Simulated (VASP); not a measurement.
# I (Fd-3m) in VASP: relaxation of cell and atoms with PBE

Aim: the relaxation of cell and atoms of I with PBE.

Program: VASP 6.6.1. These are calculated values, not measurements. Logs are shortened: lines on timing, memory, paths and dates and some standing lists are left out, and cuts for length are marked.

## Step 1: The cell of the first run

Symmetry: Fd-3m, No. 227, cubic system. The conventional cell has a = 6.447 Å, b = 6.447 Å, c = 6.447 Å, α = 90.00°, β = 90.00°, γ = 90.00°. I (site symmetry -43m) has 4 I at 2.79 Å within 3.7 Å.

## Step 2: Relaxation of cell and atoms, PBE, target pressure 7.9 GPa, at which the enthalpy is minimised

The input, INCAR:

```
PREC = Accurate ; ENCUT = 500
EDIFF = 1E-7 ; ISMEAR = -1
SIGMA = 0.05 ; LREAL = False
LASPH = True ; NELM = 120
ALGO = Normal ; ISIF = 3
LWAVE = False ; LCHARG = False
GGA = PE ; IBRION = 2
NSW = 60 ; EDIFFG = -0.005
PSTRESS = 79.0 ; GGA_COMPAT = False
NELMIN = 4
```

The input, KPOINTS:

```
Automatic mesh
0
Gamma
  10 10 10
```

The input, POSCAR:

```
I
1.0
    0.0000000000      3.2233451923      3.2233451923
    3.2233451923      0.0000000000      3.2233451923
    3.2233451923      3.2233451923      0.0000000000
I
2
Direct
   -0.1250000000     -0.1250000000     -0.1250000000
    0.1250000000      0.1250000000      0.1250000000
```

Potentials or basis: VASP PAW PBE potentials, release 64 (I).

On the command line:

```sh
cat potpaw_PBE.64/I/POTCAR > POTCAR
mpirun -np 1 vasp_std > vasp.out
```

OUTCAR:

```text
PREC = Accurate
   ENCUT = 500
   EDIFF = 1E-7
   ISMEAR = -1
   LREAL = False
   LASPH = True
   NELM = 120
   ISIF = 3
   GGA = PE
   IBRION = 2
   NSW = 60
   EDIFFG = -0.005
   PSTRESS = 79.0
   NELMIN = 4

 ion  position               nearest neighbor table
   1  0.875  0.875  0.875-   2 2.79   2 2.79   2 2.79   2 2.79
   2  0.125  0.125  0.125-   1 2.79   1 2.79   1 2.79   1 2.79

  LATTYP: Found a face centered cubic cell.
 ALAT       =     6.4466903846

  Lattice vectors:

 A1 = (   0.0000000000,   3.2233451923,   3.2233451923)
 A2 = (   3.2233451923,   0.0000000000,   3.2233451923)
 A3 = (   3.2233451923,   3.2233451923,   0.0000000000)

Analysis of symmetry for initial positions (statically):
=====================================================================
 Subroutine PRICEL returns:
 Original cell was already a primitive cell.

 Routine SETGRP: Setting up the symmetry group for a
 face centered cubic supercell.

 Subroutine GETGRP returns: Found 48 space group operations
 (whereof 12 operations were pure point group operations)
 out of a pool of 48 trial point group operations.

The static configuration has the point symmetry D_3d.
 The point group associated with its full space group is O_h .

Analysis of symmetry for dynamics (positions and initial velocities):
=====================================================================
 Subroutine PRICEL returns:
 Original cell was already a primitive cell.

 Routine SETGRP: Setting up the symmetry group for a
 face centered cubic supercell.

 Subroutine GETGRP returns: Found 48 space group operations
 (whereof 12 operations were pure point group operations)
 out of a pool of 48 trial point group operations.

The dynamic configuration has the point symmetry D_3d.
 The point group associated with its full space group is O_h .

 Subroutine INISYM returns: Found 48 space group operations
 (whereof 12 operations are pure point group operations),
 and found     1 'primitive' translations

----------------------------------------------------------------------------------------

                                     Primitive cell

  volume of cell :      66.9808

  direct lattice vectors                    reciprocal lattice vectors
     0.000000000  3.223345192  3.223345192    -0.155118354  0.155118354  0.155118354
     3.223345192  0.000000000  3.223345192     0.155118354 -0.155118354  0.155118354
     3.223345192  3.223345192  0.000000000     0.155118354  0.155118354 -0.155118354

  length of vectors
     4.558498487  4.558498487  4.558498487     0.268672870  0.268672870  0.268672870

  position of ions in fractional coordinates (direct lattice)
     0.875000000  0.875000000  0.875000000
     0.125000000  0.125000000  0.125000000

  ion indices of the primitive-cell ions
   primitive index   ion index
                 1           1
                 2           2

----------------------------------------------------------------------------------------

 KPOINTS: Automatic mesh

Automatic generation of k-mesh.
 Grid dimensions read from file:
 generate k-points for:   10   10   10

 Generating k-lattice:

  Cartesian coordinates                     Fractional coordinates (reciprocal lattice)
    -0.015511835  0.015511835  0.015511835     0.100000000  0.000000000  0.000000000
     0.015511835 -0.015511835  0.015511835     0.000000000  0.100000000  0.000000000
     0.015511835  0.015511835 -0.015511835     0.000000000  0.000000000  0.100000000

  Length of vectors
     0.026867287  0.026867287  0.026867287

  Shift w.r.t. Gamma in fractional coordinates (k-lattice)
     0.000000000  0.000000000  0.000000000

 Subroutine IBZKPT returns following result:
 ===========================================

 Found     47 irreducible k-points:

 Following reciprocal coordinates:
            Coordinates               Weight
  0.000000  0.000000  0.000000      1.000000
  0.100000  0.000000  0.000000      8.000000
  0.200000  0.000000  0.000000      8.000000
  0.300000  0.000000  0.000000      8.000000
  0.400000  0.000000  0.000000      8.000000
  0.500000  0.000000  0.000000      4.000000
[... 16 lines left out ...]
  0.300000  0.300000  0.000000      6.000000
  0.400000  0.300000  0.000000     24.000000
 [... further k-points ...]
   k-points           NKPTS =     47   k-points in BZ     NKDIM =     47   number of bands    NBANDS=     11
   number of dos      NEDOS =    301   number of ions     NIONS =      2
   total plane-waves  NPLWV =  46656
   dimension x,y,z NGX =    36 NGY =   36 NGZ =   36
   dimension x,y,z NGXF=    72 NGYF=   72 NGZF=   72
   ions per type =               2
   NGX,Y,Z   is equivalent  to a cutoff of  13.13, 13.13, 13.13 a.u.
   NGXF,Y,Z  is equivalent  to a cutoff of  26.26, 26.26, 26.26 a.u.
 SYSTEM =  unknown system
   PREC   = accura    normal or accurate (medium, high low for compatibility)
   ISTART =      0    job   : 0-new  1-cont  2-samecut
   ICHARG =      2    charge: 1-file 2-atom 10-const
   ISPIN  =      1    spin polarized calculation?
   LNONCOLLINEAR =      F non collinear calculations
   LSORBIT =      F    spin-orbit coupling
   LASPH  =      T    aspherical Exc in radial PAW
   ENCUT  =  500.0 eV  36.75 Ry    6.06 a.u.   8.31  8.31  8.31*2*pi/ulx,y,z
   NELM   =    120;   NELMIN=  4; NELMDL= -5     # of ELM steps
   EDIFF  = 0.1E-06   stopping-criterion for ELM
   LREAL  =      F    real-space projection
   EDIFFG = -.5E-02   stopping-criterion for IOM
   NSW    =     60    number of steps for IOM
   IBRION =      2    ionic relax: 0-MD 1-quasi-New 2-CG
   NFREE  =      1    steps in history (QN), initial steepest desc. (CG)
   ISIF   =      3    stress and relaxation
   ISYM   =      2    0-nonsym 1-usesym 2-fastsym
   POTIM  = 0.5000    time-step for ionic-motion
   TEBEG  =    0.0;   TEEND  =   0.0 temperature during run
   PSTRESS=   79.0 pullay stress
   NELECT =      14.0000    total number of electrons
   NUPDOWN=      -1.0000    fix difference up-down
   EMIN   =  10.00;   EMAX   =-10.00  energy-range for DOS
   EFERMI =   0.00;   METHOD = LEGACY
   ISMEAR =    -1;   SIGMA  =   0.05  broadening in eV -4-tet -1-fermi 0-gaus
   EFERMI_NEDOS =   21; number of points for ismear=-14 and -15
   IALGO  =     38    algorithm
   IMIX   =      4    mixing-type and parameters
     AMIX     =   0.40;   BMIX     =  1.00
     AMIX_MAG =   1.60;   BMIX_MAG =  1.00
  volume/ion in A,a.u.               =      33.49       226.00
  Fermi-wavevector in a.u.,A,eV,Ry     =   0.971555  1.835973 12.842797  0.943919
  Thomas-Fermi vector in A             =   2.101782
   LORBIT       =      0    0 simple, 1 ext, 2 COOP (PROOUT), +10 PAW based schemes
   GGA     = PE    functional components
   LHFCALC =     F    Hartree Fock is set to
   AEXX    =    0.0000 exact exchange contribution
   IVDW    =     0    specifies the selected vdW correction
   LEPSILON=     F    determine dielectric tensor
   LRPA    =     F    only Hartree local field effects (RPA)
 conjugate gradient relaxation of ions
 non-spin polarized calculation
  energy-cutoff  :      500.00
  volume of cell :       66.98
 maximum number of plane-waves:      1724
 NGX is ok and might be reduce to    36

--------------------------------------- Ionic step        1  -------------------------------------------

 number of electron      14.0000000 magnetization

 Free energy of the ion-electron system (eV)
  ---------------------------------------------------
  ext. energy  EPLUGINS =         0.00000000
  ---------------------------------------------------
  free energy    TOTEN  =         0.57989578 eV

  energy without entropy =        0.59782702  energy(sigma->0) =        0.58886140

 E-fermi :   6.7116     XC(G=0):  -8.8609

 val. band max:        6.7096151232   @ k =  -0.3000   0.2000   0.0000
 cond. band min:       6.7259927501   @ k =   0.5000   0.3000   0.1000
 fundamental gap:      0.0163776268
 Fermi energy:         6.7115746351

 k-point     1 :       0.0000    0.0000    0.0000
  band No.  band energies     occupation
      1     -10.1938      2.00000
      2      -3.9060      2.00000
      3       1.3983      2.00000
      4       1.3983      2.00000
      5       1.3983      2.00000
      6       4.3849      2.00000
      7       4.3849      2.00000
      8       4.3849      2.00000
      9       9.9328      0.00000
     10      12.0267      0.00000
     11      12.0267      0.00000
[... 309 lines left out ...]
 k-point    24 :       0.4000    0.3000    0.0000
  band No.  band energies     occupation
      1      -8.9981      2.00000
      2      -6.5392      2.00000
      3      -0.0405      2.00000
      4       0.0887      2.00000
      5       3.1958      2.00000
      6       3.7664      2.00000
      7       7.0349      0.00310
      8       7.0668      0.00164
      9      10.3335      0.00000
     10      12.5258      0.00000
     11      13.4691      0.00000

 [... further k-points ...]
[... 5 lines left out ...]
  --------------------------------------------------------------------------------------
  -------------------------------------------------------------------------------------
  Total       10.8493137     10.8493137     10.8493137      0.0000000     -0.0000000      0.0000000
  in kB      259.5149625    259.5149625    259.5149625      0.0000000     -0.0000000      0.0000000
  external PRESSURE =     180.5149625 kB  Pullay stress =      79.0000000 kB
[... 93 lines left out ...]
  FREE ENERGIE OF THE ION-ELECTRON SYSTEM (eV)
  ---------------------------------------------------
  free  energy   TOTEN  =        -1.3829548265 eV

  energy  without entropy=       -1.3587771243  energy(sigma->0) =       -1.37086598

  enthalpy is  TOTEN    =         2.9489405051 eV   P V=        4.3318953316

[... ionic steps 4 to 16 ...]

--------------------------------------- Ionic step       17  -------------------------------------------

 number of electron      13.9999998 magnetization

------------------------ aborting loop because EDIFF is reached ----------------------------------------

  FORCE on cell =-STRESS in cart. coord.  units (eV):
  Direction    XX          YY          ZZ          XY          YZ          ZX
  --------------------------------------------------------------------------------------
  -------------------------------------------------------------------------------------
  Total        4.3311338      4.3311338      4.3311338      0.0000000      0.0000000      0.0000000
  in kB       79.6045209     79.6045209     79.6045209      0.0000000      0.0000000      0.0000000
  external PRESSURE =       0.6045209 kB  Pullay stress =      79.0000000 kB
[... 61 lines left out ...]
  enthalpy is  TOTEN    =         2.9484640687 eV   P V=        4.3077575389

--------------------------------------- Ionic step       19  -------------------------------------------

 number of electron      13.9999998 magnetization

 Free energy of the ion-electron system (eV)
  ---------------------------------------------------
  ext. energy  EPLUGINS =         0.00000000
  ---------------------------------------------------
  free energy    TOTEN  =        -1.35571225 eV

  energy without entropy =       -1.33175450  energy(sigma->0) =       -1.34373338

 E-fermi :   3.4737     XC(G=0):  -7.6743

 val. band max:        3.4672011124   @ k =  -0.4000   0.3000   0.1000
 cond. band min:       3.4788752430   @ k =   0.4000   0.2000   0.0000
 fundamental gap:      0.0116741305
 Fermi energy:         3.4736966316

 k-point     1 :       0.0000    0.0000    0.0000
  band No.  band energies     occupation
      1     -11.2917      2.00000
      2      -7.5324      2.00000
      3      -0.4816      2.00000
      4      -0.4816      2.00000
      5      -0.4816      2.00000
      6       1.9200      2.00000
      7       1.9200      2.00000
      8       1.9200      2.00000
      9       7.3256      0.00000
     10       9.5536      0.00000
     11       9.5536      0.00000
[... 309 lines left out ...]
 k-point    24 :       0.4000    0.3000    0.0000
  band No.  band energies     occupation
      1     -10.4875      2.00000
      2      -8.9173      2.00000
      3      -1.4821      2.00000
      4      -1.3979      2.00000
      5       0.5760      2.00000
      6       1.3449      2.00000
      7       3.6469      0.06070
      8       3.6958      0.02327
      9       7.9248      0.00000
     10       9.3600      0.00000
     11      10.7502      0.00000

 [... further k-points ...]
[... 5 lines left out ...]
  --------------------------------------------------------------------------------------
  -------------------------------------------------------------------------------------
  Total        4.3022796      4.3022796      4.3022796     -0.0000000     -0.0000000      0.0000000
  in kB       78.9653523     78.9653523     78.9653523     -0.0000000     -0.0000000      0.0000000
  external PRESSURE =      -0.0346477 kB  Pullay stress =      79.0000000 kB
[... 17 lines left out ...]
  FREE ENERGIE OF THE ION-ELECTRON SYSTEM (eV)
  ---------------------------------------------------
  free  energy   TOTEN  =        -1.3557122493 eV

  energy  without entropy=       -1.3317545019  energy(sigma->0) =       -1.34373338

  enthalpy is  TOTEN    =         2.9484550830 eV   P V=        4.3041673323

 reached required accuracy - stopping structural energy minimisation
```

Wall time 5.5 min (1 thread of Intel Xeon (Emerald Rapids), shared host); peak memory 0.22 GiB.

Results:

- Free energy: -1.3557 eV
- Relaxed volume: 43.65 Å³/atom
- Relaxed cell: a = 4.979 Å, b = 4.979 Å, c = 4.979 Å, α = 60.00°, β = 60.00°, γ = 60.00°
- Space group after relaxing (to 0.1 Å): Fd-3m (No. 227)
- Energy change on relaxing (the run minimises the enthalpy): -967.8 meV/atom
- Ionic steps: 19
- Pressure after relaxing: 7.9 GPa
- Band gap on the k mesh: zero (bands 7 and 8 overlap by 2.25 eV)

The path:
```tsv
step	energy change (eV)	largest force (eV/Å)	pressure (GPa)	volume (Å³)
1	0.0000	0.0000	25.95	66.98
2	-2.5047	0.0000	1.19	110.62
3	-1.9629	0.0000	7.63	87.85
4	-1.9409	0.0000	7.85	87.40
5	-1.9188	0.0000	8.07	86.95
6	-1.9191	0.0000	8.06	86.96
7	-1.9200	0.0000	8.05	86.98
8	-1.9201	0.0000	8.05	86.98
9	-1.9201	0.0000	8.05	86.98
10	-1.9201	0.0000	8.05	86.98
11	-1.9202	0.0000	8.05	86.98
12	-1.9203	0.0000	8.05	86.98
13	-1.9206	0.0000	8.05	86.99
14	-1.9212	0.0000	8.04	87.00
15	-1.9225	0.0000	8.03	87.03
16	-1.9249	0.0000	8.01	87.08
17	-1.9297	0.0000	7.96	87.17
18	-1.9392	0.0000	7.86	87.36
19	-1.9356	0.0000	7.90	87.29
```

Final structure:
```
CELL_PARAMETERS angstrom
0.00000 3.52085 3.52085
3.52085 0.00000 3.52085
3.52085 3.52085 0.00000
ATOMIC_POSITIONS crystal
I 0.87500 0.87500 0.87500
I 0.12500 0.12500 0.12500
```

Caveat: the cell is relaxed towards a set pressure, so the run minimises the enthalpy, not the energy; the volume moved by over 15 % at a fixed basis, so the end points are rough; spin-orbit coupling is left out, which moves the levels of the heavy elements.
